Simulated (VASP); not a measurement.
# ZrSi2 (Cmcm) in VASP: a series of runs, part 2 of 2

VASP 6.6.1. Earlier steps stand in the parts before.

## 3. Relaxation of cell and atoms, PBE

This run uses another cell than the first one, of 17.17 Å³/atom.

The input, INCAR:

```
SYSTEM = ZrSi2
PREC = Accurate
ENCUT = 600
EDIFF = 1E-6
ISMEAR = 0
SIGMA = 0.2
LREAL = .False.
LASPH = .True.
NELM = 80
ALGO = Normal
ISIF = 3
LWAVE = .False.
LCHARG = .False.
GGA = PE
IBRION = 2
NSW = 36
EDIFFG = -0.08
```

The input, KPOINTS:

```
regular mesh
0
Gamma
  4 4 4
  0 0 0
```

The input, POSCAR:

```
ZrSi2
1.0
    1.9485439600     -7.0066412800      0.0000000000
    1.9485439600      7.0066412800      0.0000000000
    0.0000000000      0.0000000000      3.7721522900
Zr Si
2 4
Direct
    0.5982199900      0.4017800100      0.7500000000
    0.4017800100      0.5982199900      0.2500000000
    0.9343660000      0.0656340000      0.7500000000
    0.0656340000      0.9343660000      0.2500000000
    0.2410240100      0.7589759900      0.7500000000
    0.7589759900      0.2410240100      0.2500000000
```

Potentials or basis: VASP PAW PBE potentials, release 64 (Zr_sv, Si).

Run with:

```console
$ cat potpaw_PBE.64/Zr_sv/POTCAR potpaw_PBE.64/Si/POTCAR > POTCAR
$ mpirun -np 1 vasp_std > vasp.out
```

OUTCAR:

```text
SYSTEM = ZrSi2
   PREC = Accurate
   ENCUT = 600
   EDIFF = 1E-6
   ISMEAR = 0
   LREAL = .False.
   LASPH = .True.
   NELM = 80
   ISIF = 3
   GGA = PE
   IBRION = 2
   NSW = 36
   EDIFFG = -0.08

 ion  position               nearest neighbor table
   1  0.598  0.402  0.750-   4 2.75   4 2.75   4 2.75   4 2.75   5 2.79   5 2.79   6 2.94   6 2.94
                             3 3.01   3 3.01   2 3.34   2 3.34
   2  0.402  0.598  0.250-   3 2.75   3 2.75   3 2.75   3 2.75   6 2.79   6 2.79   5 2.94   5 2.94
                             4 3.01   4 3.01   1 3.34   1 3.34
   3  0.934  0.066  0.750-   4 2.63   4 2.63   2 2.75   2 2.75   2 2.75   2 2.75   1 3.01   1 3.01
                             6 3.10   6 3.10
   4  0.066  0.934  0.250-   3 2.63   3 2.63   1 2.75   1 2.75   1 2.75   1 2.75   2 3.01   2 3.01
                             5 3.10   5 3.10
   5  0.241  0.759  0.750-   6 2.72   6 2.72   6 2.72   6 2.72   1 2.79   1 2.79   2 2.94   2 2.94
                             4 3.10   4 3.10
   6  0.759  0.241  0.250-   5 2.72   5 2.72   5 2.72   5 2.72   2 2.79   2 2.79   1 2.94   1 2.94
                             3 3.10   3 3.10

  LATTYP: Found a base centered orthorhombic cell.
 ALAT       =     3.8970879200
 B/A-ratio  =     3.5958343378
 C/A-ratio  =     0.9679412852

  Lattice vectors:

 A1 = (   1.9485439600,  -7.0066412800,   0.0000000000)
 A2 = (   1.9485439600,   7.0066412800,   0.0000000000)
 A3 = (   0.0000000000,   0.0000000000,   3.7721522900)

Analysis of symmetry for initial positions (statically):
=====================================================================
 Subroutine PRICEL returns:
 Original cell was already a primitive cell.

 Routine SETGRP: Setting up the symmetry group for a
 base centered orthorhombic supercell.

 Subroutine GETGRP returns: Found  8 space group operations
 (whereof  4 operations were pure point group operations)
 out of a pool of  8 trial point group operations.

The static configuration has the point symmetry C_2h.
 The point group associated with its full space group is D_2h.

Analysis of symmetry for dynamics (positions and initial velocities):
=====================================================================
 Subroutine PRICEL returns:
 Original cell was already a primitive cell.

 Routine SETGRP: Setting up the symmetry group for a
 base centered orthorhombic supercell.

 Subroutine GETGRP returns: Found  8 space group operations
 (whereof  4 operations were pure point group operations)
 out of a pool of  8 trial point group operations.

The dynamic configuration has the point symmetry C_2h.
 The point group associated with its full space group is D_2h.

 Subroutine INISYM returns: Found  8 space group operations
 (whereof  4 operations are pure point group operations),
 and found     1 'primitive' translations

----------------------------------------------------------------------------------------

                                     Primitive cell

  volume of cell :     103.0005

  direct lattice vectors                    reciprocal lattice vectors
     1.948543960 -7.006641280  0.000000000     0.256601858 -0.071360867  0.000000000
     1.948543960  7.006641280  0.000000000     0.256601858  0.071360867  0.000000000
     0.000000000  0.000000000  3.772152290     0.000000000  0.000000000  0.265100644

  length of vectors
     7.272540518  7.272540518  3.772152290     0.266339796  0.266339796  0.265100644

  position of ions in fractional coordinates (direct lattice)
     0.598219990  0.401780010  0.750000000
     0.401780010  0.598219990  0.250000000
[... 74 lines left out ...]
   ICHARG =      2    charge: 1-file 2-atom 10-const
   ISPIN  =      1    spin polarized calculation?
   LNONCOLLINEAR =      F non collinear calculations
   LSORBIT =      F    spin-orbit coupling
   LASPH  =      T    aspherical Exc in radial PAW
   ENCUT  =  600.0 eV  44.10 Ry    6.64 a.u.  14.53 14.53  7.53*2*pi/ulx,y,z
   NELM   =     80;   NELMIN=  2; NELMDL= -5     # of ELM steps
   EDIFF  = 0.1E-05   stopping-criterion for ELM
   LREAL  =      F    real-space projection
   EDIFFG = -.8E-01   stopping-criterion for IOM
   NSW    =     36    number of steps for IOM
   IBRION =      2    ionic relax: 0-MD 1-quasi-New 2-CG
   NFREE  =      1    steps in history (QN), initial steepest desc. (CG)
   ISIF   =      3    stress and relaxation
   ISYM   =      2    0-nonsym 1-usesym 2-fastsym
   POTIM  = 0.5000    time-step for ionic-motion
   TEBEG  =    0.0;   TEEND  =   0.0 temperature during run
   PSTRESS=    0.0 pullay stress
   NELECT =      40.0000    total number of electrons
   NUPDOWN=      -1.0000    fix difference up-down
   EMIN   =  10.00;   EMAX   =-10.00  energy-range for DOS
   EFERMI =   0.00;   METHOD = LEGACY
   ISMEAR =     0;   SIGMA  =   0.20  broadening in eV -4-tet -1-fermi 0-gaus
   EFERMI_NEDOS =   21; number of points for ismear=-14 and -15
   IALGO  =     38    algorithm
   IMIX   =      4    mixing-type and parameters
     AMIX     =   0.40;   BMIX     =  1.00
     AMIX_MAG =   1.60;   BMIX_MAG =  1.00
  volume/ion in A,a.u.               =      17.17       115.85
  Fermi-wavevector in a.u.,A,eV,Ry     =   1.194396  2.257081 19.409829  1.426582
  Thomas-Fermi vector in A             =   2.330387
   LORBIT       =      0    0 simple, 1 ext, 2 COOP (PROOUT), +10 PAW based schemes
   GGA     = PE    functional components
   LHFCALC =     F    Hartree Fock is set to
   AEXX    =    0.0000 exact exchange contribution
   IVDW    =     0    specifies the selected vdW correction
   LEPSILON=     F    determine dielectric tensor
   LRPA    =     F    only Hartree local field effects (RPA)
 conjugate gradient relaxation of ions
 non-spin polarized calculation
 Gauss-broadening in eV      SIGMA  =   0.20
  energy-cutoff  :      600.00
  volume of cell :      103.00
 maximum number of plane-waves:      3454
 NGX is ok and might be reduce to    60

--------------------------------------- Ionic step        1  -------------------------------------------

 number of electron      40.0000001 magnetization

 Free energy of the ion-electron system (eV)
  ---------------------------------------------------
  ext. energy  EPLUGINS =         0.00000000
  ---------------------------------------------------
  free energy    TOTEN  =       -42.19925811 eV

  energy without entropy =      -42.16089734  energy(sigma->0) =      -42.18007773

------------------------ aborting loop because EDIFF is reached ----------------------------------------

  FORCE on cell =-STRESS in cart. coord.  units (eV):
  Direction    XX          YY          ZZ          XY          YZ          ZX
  --------------------------------------------------------------------------------------
  -------------------------------------------------------------------------------------
  Total       -4.1734722     -0.4941213     -2.9492336      0.0000000      0.0000000      0.0000000
  in kB      -64.9185484     -7.6860786    -45.8754620      0.0000000      0.0000000      0.0000000
  external PRESSURE =     -39.4933630 kB  Pullay stress =       0.0000000 kB
[... 101 lines left out ...]
  FREE ENERGIE OF THE ION-ELECTRON SYSTEM (eV)
  ---------------------------------------------------
  free  energy   TOTEN  =       -42.4299619761 eV

  energy  without entropy=      -42.4064353000  energy(sigma->0) =      -42.41819864

 E-fermi :  10.0723     XC(G=0): -11.3100

 val. band max:       10.0507697162   @ k =   0.0000   0.0000   0.5000
 cond. band min:      10.0737344189   @ k =   0.2500   0.2500   0.0000
 fundamental gap:      0.0229647026
 Fermi energy:        10.0722753064

 k-point     1 :       0.0000    0.0000    0.0000
  band No.  band energies     occupation
      1     -38.5905      2.00000
      2     -38.5774      2.00000
      3     -16.8394      2.00000
      4     -16.6879      2.00000
      5     -16.6689      2.00000
      6     -16.6653      2.00000
[... 556 lines left out ...]
     23      12.5293      0.00000
     24      12.5293      0.00000

[... ionic steps 4 to 7 ...]

--------------------------------------- Ionic step        8  -------------------------------------------

 number of electron      40.0000000 magnetization

------------------------ aborting loop because EDIFF is reached ----------------------------------------
[... 75 lines left out ...]
--------------------------------------- Ionic step       10  -------------------------------------------

 number of electron      40.0000000 magnetization

 Free energy of the ion-electron system (eV)
  ---------------------------------------------------
  ext. energy  EPLUGINS =         0.00000000
  ---------------------------------------------------
  free energy    TOTEN  =       -42.67353356 eV

  energy without entropy =      -42.64378776  energy(sigma->0) =      -42.65866066

 E-fermi :   9.9712     XC(G=0): -11.2684

 val. band max:        9.9587035521   @ k =   0.0000   0.0000   0.5000
 cond. band min:      10.0372231148   @ k =   0.2500   0.2500   0.0000
 fundamental gap:      0.0785195627
 Fermi energy:         9.9711789890

 k-point     1 :       0.0000    0.0000    0.0000
  band No.  band energies     occupation
      1     -38.7556      2.00000
      2     -38.7407      2.00000
      3     -16.9969      2.00000
      4     -16.8516      2.00000
      5     -16.8255      2.00000
      6     -16.8152      2.00000
[... 589 lines left out ...]
  FREE ENERGIE OF THE ION-ELECTRON SYSTEM (eV)
  ---------------------------------------------------
  free  energy   TOTEN  =       -42.6735335636 eV

  energy  without entropy=      -42.6437877572  energy(sigma->0) =      -42.65866066

 reached required accuracy - stopping structural energy minimisation
```

It took 11 min on 1 thread of AMD EPYC 7R13 (Zen 3), shared host; peak memory 0.32 GiB.

Results:

```
Free energy                           : -42.6735 eV
Relaxed volume                        : 16.75 Å³/atom
Relaxed cell                          : a = 7.509 Å, b = 7.509 Å, c = 3.707 Å, α = 90.00°, β = 90.00°, γ = 151.26°
Space group after relaxing (to 0.1 Å) : Cmcm (No. 63)
Energy gained by relaxing             : 79.0 meV/atom
Ionic steps                           : 10
Pressure after relaxing               : 0.1 GPa
Largest force after relaxing          : 0.066 eV/Å
Band gap on the k mesh                : zero (bands 20 and 21 overlap by 0.80 eV)
```

Forces on the atoms (eV/Å):
```
Zr   0.000 -0.066  0.000
Zr   0.000  0.066  0.000
Si   0.000 -0.066  0.000
Si   0.000  0.066  0.000
Si   0.000  0.007  0.000
Si   0.000 -0.007  0.000
```

Step by step:
```tsv
step	energy change (eV)	largest force (eV/Å)	pressure (GPa)	volume (Å³)
1	0.0000	0.8530	-3.95	103.00
2	-0.2301	0.7190	3.98	96.80
3	-0.2307	0.7095	4.56	96.43
4	-0.4087	0.4823	2.61	98.17
5	-0.4516	0.3359	1.47	99.43
6	-0.4520	0.3665	1.36	99.57
7	-0.4671	0.2179	-1.10	101.43
8	-0.4676	0.2242	-0.77	101.16
9	-0.4741	0.0951	-0.04	100.62
10	-0.4743	0.0659	0.13	100.50
```

Final structure:
```
Zr Si
1.0
     1.86342   -7.27373    0.00000
     1.86342    7.27373    0.00000
     0.00000    0.00000    3.70737
Zr Si
2 4
Cartesian
  1.8634 -1.5164 2.7805
  1.8634 1.5164 0.9268
  1.8634 -6.4837 2.7805
  1.8634 6.4837 0.9268
  1.8634 3.6434 2.7805
  1.8634 -3.6434 0.9268
```

Levels at points of the mesh, in eV from the Fermi level:
| k point | band 16 | band 17 | band 18 | band 19 | band 20 | band 21 | band 22 | band 23 | band 24 |
| --- | --- | --- | --- | --- | --- | --- | --- | --- | --- |
| (0.00, 0.00, 0.00) | -2.38 | -2.34 | -2.32 | -2.27 | -0.02 | 1.04 | 1.52 | 1.56 | 1.58 |
| (0.50, 0.00, 0.00) | -2.49 | -1.60 | -1.51 | -0.74 | -0.44 | -0.41 | 0.85 | 1.00 | 2.11 |
| (0.50, 0.50, 0.00) | -2.67 | -2.60 | -1.88 | -1.30 | 0.39 | 0.95 | 1.17 | 1.39 | 1.71 |
| (0.00, 0.00, 0.50) | -2.47 | -1.79 | -1.79 | -0.01 | -0.01 | 0.34 | 0.34 | 1.63 | 1.63 |
| (0.50, 0.00, 0.50) | -3.68 | -3.09 | -3.09 | -2.14 | -2.14 | 2.33 | 2.33 | 3.06 | 3.06 |
| (0.50, 0.50, 0.50) | -2.88 | -2.23 | -2.23 | -0.88 | -0.88 | 0.18 | 0.18 | 2.32 | 2.32 |

Caveat: the k points lie up to 0.44 Å⁻¹ apart in the final cell, too coarse for converged energies and pressures of a metal; the relaxation stopped at a loose force limit of 0.08 eV/Å, so its end isn't a converged minimum.

The gap in the log of VASP goes by the Fermi energy; the results here count the filled bands.